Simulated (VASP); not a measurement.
# GaSe (P6_3/mmc) in VASP: further runs, part 2 of 2

VASP 6.6.1. Earlier steps stand in the parts before.

## 3. Single point, r2SCAN

This run uses another cell than the first one, of 25.70 Å³/atom.

POSCAR

```
GaSe
1.0
    3.7718402905      0.0000000029      0.0000000000
   -1.8859201478      3.2665095092      0.0000000000
    0.0000000000      0.0000000000     16.6868183330
Ga Se
4 4
Direct
    0.3333333333      0.6666666667      0.1769065836
    0.6666666667      0.3333333333      0.6769065836
    0.6666666667      0.3333333333      0.8230934164
    0.3333333333      0.6666666667      0.3230934164
    0.3333333333      0.6666666667      0.6078106274
    0.6666666667      0.3333333333      0.1078106274
    0.6666666667      0.3333333333      0.3921893726
    0.3333333333      0.6666666667      0.8921893726
```

INCAR.step1

```
SYSTEM = GaSe
ALGO = Normal ; EDIFF = 1E-5
ENCUT = 550 ; GGA = PE
GGA_COMPAT = .False. ; ISMEAR = 0
LASPH = .True. ; LCHARG = .False.
LREAL = .False. ; LWAVE = .True.
NBANDS = 48 ; NELM = 120
PREC = Accurate ; SIGMA = 0.02
```

INCAR.step2

```
SYSTEM = GaSe
ALGO = Normal ; EDIFF = 1E-6
ENCUT = 550 ; GGA_COMPAT = .False.
ISIF = 2 ; ISMEAR = 0
ISTART = 1 ; LASPH = .True.
LCHARG = .True. ; LELF = .True.
LMIXTAU = .True. ; LREAL = .False.
LVHAR = .True. ; LWAVE = .False.
METAGGA = R2SCAN ; NBANDS = 48
NELM = 120 ; PREC = Accurate
SIGMA = 0.02
```

KPOINTS

```
k-points
0
Gamma
  9 9 2
  0 0 0
```

Potentials or basis: VASP PAW PBE potentials, release 64 (Ga_d, Se).

Launch:

```bash
$ cat potpaw_PBE.64/Ga_d/POTCAR potpaw_PBE.64/Se/POTCAR > POTCAR
$ cp INCAR.step1 INCAR
$ mpirun -np 1 vasp_std > vasp.out
$ cp INCAR.step2 INCAR
$ mpirun -np 1 vasp_std > vasp.out
```

OUTCAR:

```text
SYSTEM = GaSe
   EDIFF = 1E-6
   ENCUT = 550
   ISIF = 2
   ISMEAR = 0
   ISTART = 1
   LASPH = .True.
   LREAL = .False.
   METAGGA = R2SCAN
   NELM = 120
   PREC = Accurate

 ion  position               nearest neighbor table
   1  0.333  0.667  0.177-   4 2.44   6 2.46   6 2.46   6 2.46
   2  0.667  0.333  0.677-   3 2.44   5 2.46   5 2.46   5 2.46
   3  0.667  0.333  0.823-   2 2.44   8 2.46   8 2.46   8 2.46
   4  0.333  0.667  0.323-   1 2.44   7 2.46   7 2.46   7 2.46
   5  0.333  0.667  0.608-   2 2.46   2 2.46   2 2.46
   6  0.667  0.333  0.108-   1 2.46   1 2.46   1 2.46
   7  0.667  0.333  0.392-   4 2.46   4 2.46   4 2.46
   8  0.333  0.667  0.892-   3 2.46   3 2.46   3 2.46

  LATTYP: Found a hexagonal cell.
 ALAT       =     3.7718402905
 C/A-ratio  =     4.4240521994

  Lattice vectors:

 A1 = (   3.7718402905,   0.0000000029,   0.0000000000)
 A2 = (  -1.8859201478,   3.2665095092,   0.0000000000)
 A3 = (   0.0000000000,   0.0000000000,  16.6868183330)

Analysis of symmetry for initial positions (statically):
=====================================================================
 Subroutine PRICEL returns:
 Original cell was already a primitive cell.

 Routine SETGRP: Setting up the symmetry group for a
 hexagonal supercell.

 Subroutine GETGRP returns: Found 24 space group operations
 (whereof 12 operations were pure point group operations)
 out of a pool of 24 trial point group operations.

The static configuration has the point symmetry D_3d.
 The point group associated with its full space group is D_6h.

Analysis of symmetry for dynamics (positions and initial velocities):
=====================================================================
 Subroutine PRICEL returns:
 Original cell was already a primitive cell.

 Routine SETGRP: Setting up the symmetry group for a
 hexagonal supercell.

 Subroutine GETGRP returns: Found 24 space group operations
 (whereof 12 operations were pure point group operations)
 out of a pool of 24 trial point group operations.

The dynamic configuration has the point symmetry D_3d.
 The point group associated with its full space group is D_6h.

 Subroutine INISYM returns: Found 24 space group operations
 (whereof 12 operations are pure point group operations),
 and found     1 'primitive' translations

----------------------------------------------------------------------------------------

                                     Primitive cell

  volume of cell :     205.5942

  direct lattice vectors                    reciprocal lattice vectors
     3.771840291  0.000000003  0.000000000     0.265122572  0.153068589  0.000000000
    -1.885920148  3.266509509  0.000000000    -0.000000000  0.306137177  0.000000000
     0.000000000  0.000000000 16.686818333     0.000000000  0.000000000  0.059927542

  length of vectors
     3.771840291  3.771840291 16.686818333     0.306137177  0.306137177  0.059927542

  position of ions in fractional coordinates (direct lattice)
     0.333333333  0.666666667  0.176906584
     0.666666667  0.333333333  0.676906584
     0.666666667  0.333333333  0.823093416
     0.333333333  0.666666667  0.323093416
     0.333333333  0.666666667  0.607810627
     0.666666667  0.333333333  0.107810627
[... 44 lines left out ...]
  0.222222 -0.000000  0.000000      6.000000
  0.333333  0.000000  0.000000      6.000000
  0.444444 -0.000000  0.000000      6.000000
  0.111111  0.111111  0.000000      6.000000
[... 16 lines left out ...]
  0.333333  0.222222  0.500000     12.000000
  0.333333  0.333333  0.500000      2.000000
   k-points           NKPTS =     24   k-points in BZ     NKDIM =     24   number of bands    NBANDS=     48
   number of dos      NEDOS =    301   number of ions     NIONS =      8
   total plane-waves  NPLWV = 115200
   dimension x,y,z NGX =    30 NGY =   30 NGZ =  128
   dimension x,y,z NGXF=    60 NGYF=   60 NGZF=  256
   ions per type =               4   4
   NGX,Y,Z   is equivalent  to a cutoff of  13.22, 13.22, 12.75 a.u.
   NGXF,Y,Z  is equivalent  to a cutoff of  26.45, 26.45, 25.50 a.u.
 SYSTEM =  GaSe
   PREC   = accura    normal or accurate (medium, high low for compatibility)
   ISTART =      1    job   : 0-new  1-cont  2-samecut
   ICHARG =      0    charge: 1-file 2-atom 10-const
   ISPIN  =      1    spin polarized calculation?
   LNONCOLLINEAR =      F non collinear calculations
   LSORBIT =      F    spin-orbit coupling
   LASPH  =      T    aspherical Exc in radial PAW
   ENCUT  =  550.0 eV  40.42 Ry    6.36 a.u.   7.21  7.21 31.91*2*pi/ulx,y,z
   NELM   =    120;   NELMIN=  2; NELMDL=  0     # of ELM steps
   EDIFF  = 0.1E-05   stopping-criterion for ELM
   LREAL  =      F    real-space projection
   EDIFFG = 0.1E-04   stopping-criterion for IOM
   NSW    =      0    number of steps for IOM
   IBRION =     -1    ionic relax: 0-MD 1-quasi-New 2-CG
   NFREE  =      0    steps in history (QN), initial steepest desc. (CG)
   ISIF   =      2    stress and relaxation
   ISYM   =      2    0-nonsym 1-usesym 2-fastsym
   POTIM  = 0.5000    time-step for ionic-motion
   TEBEG  =    0.0;   TEEND  =   0.0 temperature during run
   PSTRESS=    0.0 pullay stress
   NELECT =      76.0000    total number of electrons
   NUPDOWN=      -1.0000    fix difference up-down
   EMIN   =  10.00;   EMAX   =-10.00  energy-range for DOS
   EFERMI =   0.00;   METHOD = LEGACY
   ISMEAR =     0;   SIGMA  =   0.02  broadening in eV -4-tet -1-fermi 0-gaus
   EFERMI_NEDOS =   21; number of points for ismear=-14 and -15
   IALGO  =     38    algorithm
   IMIX   =      4    mixing-type and parameters
     AMIX     =   0.40;   BMIX     =  1.00
     AMIX_MAG =   1.60;   BMIX_MAG =  1.00
  volume/ion in A,a.u.               =      25.70       173.43
  Fermi-wavevector in a.u.,A,eV,Ry     =   1.174922  2.220281 18.782056  1.380442
  Thomas-Fermi vector in A             =   2.311311
   LORBIT       =      0    0 simple, 1 ext, 2 COOP (PROOUT), +10 PAW based schemes
   METAGGA = R2SCAN    functional components
   LHFCALC =     F    Hartree Fock is set to
   AEXX    =    0.0000 exact exchange contribution
   IVDW    =     0    specifies the selected vdW correction
   LEPSILON=     F    determine dielectric tensor
   LRPA    =     F    only Hartree local field effects (RPA)
 non-spin polarized calculation
 Gauss-broadening in eV      SIGMA  =   0.02
  energy-cutoff  :      550.00
  volume of cell :      205.59
 maximum number of plane-waves:      6069
 NGX is ok and might be reduce to    30

 number of electron      75.9999999 magnetization

 Free energy of the ion-electron system (eV)
  ---------------------------------------------------
  ext. energy  EPLUGINS =         0.00000000
  ---------------------------------------------------
  free energy    TOTEN  =      -108.52995331 eV

  energy without entropy =     -108.52995331  energy(sigma->0) =     -108.52995331

 E-fermi :   2.6913     XC(G=0):  -9.5700

 val. band max:        2.5708340919   @ k =   0.0000   0.0000   0.0000
 cond. band min:       4.1427275183   @ k =   0.0000   0.0000   0.0000
 fundamental gap:      1.5718934265
 Fermi energy:         2.6912960563

 k-point     1 :       0.0000    0.0000    0.0000
  band No.  band energies     occupation
      1     -12.8815      2.00000
      2     -12.8809      2.00000
      3     -12.7528      2.00000
      4     -12.7528      2.00000
      5     -12.7527      2.00000
      6     -12.7527      2.00000
[... 1213 lines left out ...]
     47       9.2915      0.00000
     48       9.2915      0.00000

------------------------ aborting loop because EDIFF is reached ----------------------------------------

  FORCE on cell =-STRESS in cart. coord.  units (eV):
  Direction    XX          YY          ZZ          XY          YZ          ZX
  --------------------------------------------------------------------------------------
  -------------------------------------------------------------------------------------
  Total        0.1106830      0.1106830      0.0843622     -0.0000000     -0.0000000      0.0000000
  in kB        0.8625430      0.8625430      0.6574271     -0.0000000     -0.0000000      0.0000000
  external PRESSURE =       0.7941711 kB  Pullay stress =       0.0000000 kB

 VOLUME and BASIS-vectors are now :
 -----------------------------------------------------------------------------
  energy-cutoff  :      550.00
  volume of cell :      205.59
      direct lattice vectors                 reciprocal lattice vectors
     3.771840291  0.000000003  0.000000000     0.265122572  0.153068589  0.000000000
    -1.885920148  3.266509509  0.000000000    -0.000000000  0.306137177  0.000000000
     0.000000000  0.000000000 16.686818333     0.000000000  0.000000000  0.059927542

 POSITION                                       TOTAL-FORCE (eV/Angst)
 -----------------------------------------------------------------------------------
     -0.00000      2.17767      2.95201         0.000000     -0.000000      0.020942
      1.88592      1.08884     11.29542        -0.000000     -0.000000      0.020942
      1.88592      1.08884     13.73481        -0.000000     -0.000000     -0.020942
     -0.00000      2.17767      5.39140        -0.000000      0.000000     -0.020942
     -0.00000      2.17767     10.14243         0.000000     -0.000000     -0.020856
      1.88592      1.08884      1.79902         0.000000     -0.000000     -0.020856
      1.88592      1.08884      6.54439         0.000000     -0.000000      0.020856
     -0.00000      2.17767     14.88780         0.000000     -0.000000      0.020856
 -----------------------------------------------------------------------------------
    total drift:                               -0.000000      0.000000      0.000000

  FREE ENERGIE OF THE ION-ELECTRON SYSTEM (eV)
  ---------------------------------------------------
  free  energy   TOTEN  =      -108.5299533097 eV

  energy  without entropy=     -108.5299533097  energy(sigma->0) =     -108.52995331
```

Run time: 27 min. Hardware: 1 thread of Oxide Virtual Turin-like, shared host; peak memory 0.47 GiB.

What came out:

| Quantity | Value |
| --- | --- |
| Free energy | -108.5300 eV |
| Pressure | 0.1 GPa |
| Largest force | 0.021 eV/Å |
| Band gap on the k mesh | 1.57 eV |

Forces on the atoms (eV/Å):
```
Ga   0.000  0.000  0.021
Ga   0.000  0.000  0.021
Ga   0.000  0.000 -0.021
Ga   0.000  0.000 -0.021
Se   0.000  0.000 -0.021
Se   0.000  0.000 -0.021
Se   0.000  0.000  0.021
Se   0.000  0.000  0.021
```

Caveat: the PAW data sets were made with another functional, which shifts forces and pressure a little. A k mesh can miss the band edges.
